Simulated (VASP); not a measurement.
# MoSeS in VASP: single point with PBEsol+D3(BJ)

Aim: the single point of MoSeS with PBEsol+D3(BJ).

All numbers are computed with VASP 6.6.1; they aren't measurements. Logs are shortened: lines on timing, memory, paths and dates and some standing lists are left out, and cuts for length are marked.

## 1. The cell of the first run

The cell holds a slab with vacuum, 3 atoms: a = 3.176 Å, b = 3.176 Å, c = 25.130 Å, α = 90.00°, β = 90.00°, γ = 120.00°.

## 2. Single point, PBEsol+D3(BJ)

File INCAR:

```
PREC     = Accurate       # precision mode
ENCUT    = 400            # plane-wave cutoff, eV
EDIFF    = 1E-6           # SCF threshold, eV
ISMEAR   = 0              # smearing method
SIGMA    = 0.04           # smearing width, eV
LREAL    = False          # projectors in reciprocal space
LASPH    = True           # aspherical terms in the spheres
NELM     = 120            # most SCF steps
ALGO     = Normal         # electronic algorithm
ISIF     = 2              # what is computed and relaxed
LWAVE    = False          # write WAVECAR
LCHARG   = False          # write CHGCAR
LDIPOL   = True         
IDIPOL   = 3            
DIPOL    = 0.5 0.5 0.644
GGA      = PS             # functional
IVDW     = 12             # dispersion correction
NBANDS   = 20             # bands
GGA_COMPAT= False        
NELMDL   = -8
```

File KPOINTS:

```
regular mesh
0
Gamma
  12 12 1
```

File POSCAR:

```
MoSeS
1.0
    3.1756117383      0.0000000000      0.0000000000
   -1.5878058692      2.7501604379      0.0000000000
    0.0000000000      0.0000000000     25.1298154914
S Mo Se
1 1 1
Direct
    0.3333333333      0.6666666667      0.5795587807
    1.0000000000      0.0000000000      0.6419433505
    0.3333333333      0.6666666667      0.7097080063
```

Potentials or basis: VASP PAW PBE potentials, release 64 (S, Mo_sv, Se).

Launch:

```
$ cat potpaw_PBE.64/S/POTCAR potpaw_PBE.64/Mo_sv/POTCAR potpaw_PBE.64/Se/POTCAR > POTCAR
$ mpirun -np 1 vasp_std > vasp.out
```

OUTCAR:

```text
PREC = Accurate
   ENCUT = 400
   EDIFF = 1E-6
   ISMEAR = 0
   LREAL = False
   LASPH = True
   NELM = 120
   ISIF = 2
   GGA = PS
   IVDW = 12
   NELMDL = -8
 IVDW          = 12

 ion  position               nearest neighbor table
   1  0.333  0.667  0.580-   2 2.41   2 2.41   2 2.41
   2  0.000  0.000  0.642-   1 2.41   1 2.41   1 2.41   3 2.50   3 2.50   3 2.50
   3  0.333  0.667  0.710-   2 2.50   2 2.50   2 2.50

  LATTYP: Found a hexagonal cell.
 ALAT       =     3.1756117383
 C/A-ratio  =     7.9133778189

  Lattice vectors:

 A1 = (   3.1756117383,   0.0000000000,   0.0000000000)
 A2 = (  -1.5878058692,   2.7501604379,   0.0000000000)
 A3 = (   0.0000000000,   0.0000000000,  25.1298154914)

Analysis of symmetry for initial positions (statically):
=====================================================================
 Subroutine PRICEL returns:
 Original cell was already a primitive cell.

 Routine SETGRP: Setting up the symmetry group for a
 hexagonal supercell.

 Subroutine GETGRP returns: Found  6 space group operations
 (whereof  6 operations were pure point group operations)
 out of a pool of 24 trial point group operations.

The static configuration has the point symmetry C_3v.

Analysis of symmetry for dynamics (positions and initial velocities):
=====================================================================
 Subroutine PRICEL returns:
 Original cell was already a primitive cell.

 Routine SETGRP: Setting up the symmetry group for a
 hexagonal supercell.

 Subroutine GETGRP returns: Found  6 space group operations
 (whereof  6 operations were pure point group operations)
 out of a pool of 24 trial point group operations.

The dynamic configuration has the point symmetry C_3v.

 Subroutine INISYM returns: Found  6 space group operations
 (whereof  6 operations are pure point group operations),
 and found     1 'primitive' translations

----------------------------------------------------------------------------------------

                                     Primitive cell

  volume of cell :     219.4698

  direct lattice vectors                    reciprocal lattice vectors
     3.175611738  0.000000000  0.000000000     0.314899957  0.181807575  0.000000000
    -1.587805869  2.750160438  0.000000000     0.000000000  0.363615150  0.000000000
     0.000000000  0.000000000 25.129815491     0.000000000  0.000000000  0.039793368

  length of vectors
     3.175611738  3.175611738 25.129815491     0.363615150  0.363615150  0.039793368

[... 83 lines left out ...]
   ISYM   =      2    0-nonsym 1-usesym 2-fastsym
   POTIM  = 0.5000    time-step for ionic-motion
   TEBEG  =    0.0;   TEEND  =   0.0 temperature during run
   PSTRESS=    0.0 pullay stress
   NELECT =      26.0000    total number of electrons
   NUPDOWN=      -1.0000    fix difference up-down
   EMIN   =  10.00;   EMAX   =-10.00  energy-range for DOS
   EFERMI =   0.00;   METHOD = LEGACY
   ISMEAR =     0;   SIGMA  =   0.04  broadening in eV -4-tet -1-fermi 0-gaus
   EFERMI_NEDOS =   21; number of points for ismear=-14 and -15
   IALGO  =     38    algorithm
   IMIX   =      4    mixing-type and parameters
     AMIX     =   0.40;   BMIX     =  1.00
     AMIX_MAG =   1.60;   BMIX_MAG =  1.00
  volume/ion in A,a.u.               =      73.16       493.69
  Fermi-wavevector in a.u.,A,eV,Ry     =   0.804034  1.519404  8.795766  0.646471
  Thomas-Fermi vector in A             =   1.912014
   LORBIT       =      0    0 simple, 1 ext, 2 COOP (PROOUT), +10 PAW based schemes
   GGA     = PS    functional components
   LHFCALC =     F    Hartree Fock is set to
   AEXX    =    0.0000 exact exchange contribution
   IVDW    =    12    specifies the selected vdW correction
   LEPSILON=     F    determine dielectric tensor
   LRPA    =     F    only Hartree local field effects (RPA)
 non-spin polarized calculation
 Gauss-broadening in eV      SIGMA  =   0.04
  energy-cutoff  :      400.00
  volume of cell :      219.47
 maximum number of plane-waves:      4018
 NGX is ok and might be reduce to    24
   NGX = 11   NGY = 11   NGZ = 81

 dipolmoment           0.000000      0.000000      0.000018 electrons x Angstroem

 number of electron      26.0000000 magnetization

 dipolmoment           0.000000      0.000000     -0.032934 electrons x Angstroem

 Free energy of the ion-electron system (eV)
  ---------------------------------------------------
  ext. energy  EPLUGINS =         0.00000000
  ---------------------------------------------------
  free energy    TOTEN  =       -22.46347135 eV

  energy without entropy =      -22.46347135  energy(sigma->0) =      -22.46347135

 E-fermi :  -2.1601     XC(G=0):  -3.1930

 val. band max:       -2.5012514283   @ k =   0.3333   0.3333   0.0000
 cond. band min:      -0.8330961353   @ k =   0.1667   0.1667   0.0000
 fundamental gap:      1.6681552930
 Fermi energy:        -2.1601445241

 k-point     1 :       0.0000    0.0000    0.0000
  band No.  band energies     occupation
      1     -63.1740      2.00000
      2     -37.4067      2.00000
      3     -37.1280      2.00000
      4     -37.1280      2.00000
      5     -16.9608      2.00000
      6     -15.6025      2.00000
[... 426 lines left out ...]
     19       4.6100      0.00000
     20       6.8931      0.00000

------------------------ aborting loop because EDIFF is reached ----------------------------------------

 vacuum level on the upper side and lower side of the slab       (xc-potential included)        -0.343         0.324

 Edisp (eV)   -0.80922

 E8    (eV) :    -0.5419

  FORCE on cell =-STRESS in cart. coord.  units (eV):
  Direction    XX          YY          ZZ          XY          YZ          ZX
  --------------------------------------------------------------------------------------
  -------------------------------------------------------------------------------------
  Total      -0.38976    -0.38976    -1.03471     0.00000     0.00000     0.00000
  in kB      -2.84533    -2.84533    -7.55359     0.00000     0.00000     0.00000
  external pressure =       -4.41 kB  Pullay stress =        0.00 kB

 VOLUME and BASIS-vectors are now :
 -----------------------------------------------------------------------------
  energy-cutoff  :      400.00
  volume of cell :      219.47
      direct lattice vectors                 reciprocal lattice vectors
     3.175611738  0.000000000  0.000000000     0.314899957  0.181807575  0.000000000
    -1.587805869  2.750160438  0.000000000     0.000000000  0.363615150  0.000000000
     0.000000000  0.000000000 25.129815491     0.000000000  0.000000000  0.039793368

 POSITION                                       TOTAL-FORCE (eV/Angst)
 -----------------------------------------------------------------------------------
     -0.00000      1.83344     14.56421        -0.000000     -0.000000      0.597471
      0.00000      0.00000     16.13192         0.000000     -0.000000     -0.609113
     -0.00000      1.83344     17.83483         0.000000      0.000000      0.011642
 -----------------------------------------------------------------------------------
    total drift:                                0.000000     -0.000000     -0.000099

  FREE ENERGIE OF THE ION-ELECTRON SYSTEM (eV)
  ---------------------------------------------------
  free  energy   TOTEN  =       -23.2726920018 eV

  energy  without entropy=      -23.2726920018  energy(sigma->0) =      -23.27269200

 vacuum level on the upper side and lower side of the slab         2.743         3.426
```

stdout:

```text
POSCAR found type information on POSCAR S MoSe
 POSCAR found :  3 types and       3 ions
 scaLAPACK will be used
 -----------------------------------------------------------------------------
|                                                                             |
|                                                                             |
|     You enforced a specific xc type in the INCAR file but a different       |
|     I HOPE YOU KNOW WHAT YOU ARE DOING!                                     |
|                                                                             |
 -----------------------------------------------------------------------------

 LDA part: xc-table for (Slater+PW92), standard interpolation
 POSCAR, INCAR and KPOINTS ok, starting setup
 FFT: planning ... GRIDC
 FFT: planning ... GRID_SOFT
 FFT: planning ... GRID
 WAVECAR not read
 entering main loop
```

Wall time 66 s (1 thread of Intel Xeon Platinum 8488C (Sapphire Rapids), shared host); peak memory 0.31 GiB.

Results:

- Free energy: -23.2727 eV
- Largest force: 0.609 eV/Å
- Band gap on the k mesh: 1.67 eV (least direct gap 1.82 eV)
- Dispersion energy per atom: -0.270 eV

Forces in eV/Å, atoms in the order of the input:
```
S    0.000  0.000  0.597
Mo   0.000  0.000 -0.609
Se   0.000  0.000  0.012
```

Caveat: the PAW data sets were made with another functional, which shifts forces and pressure a little.
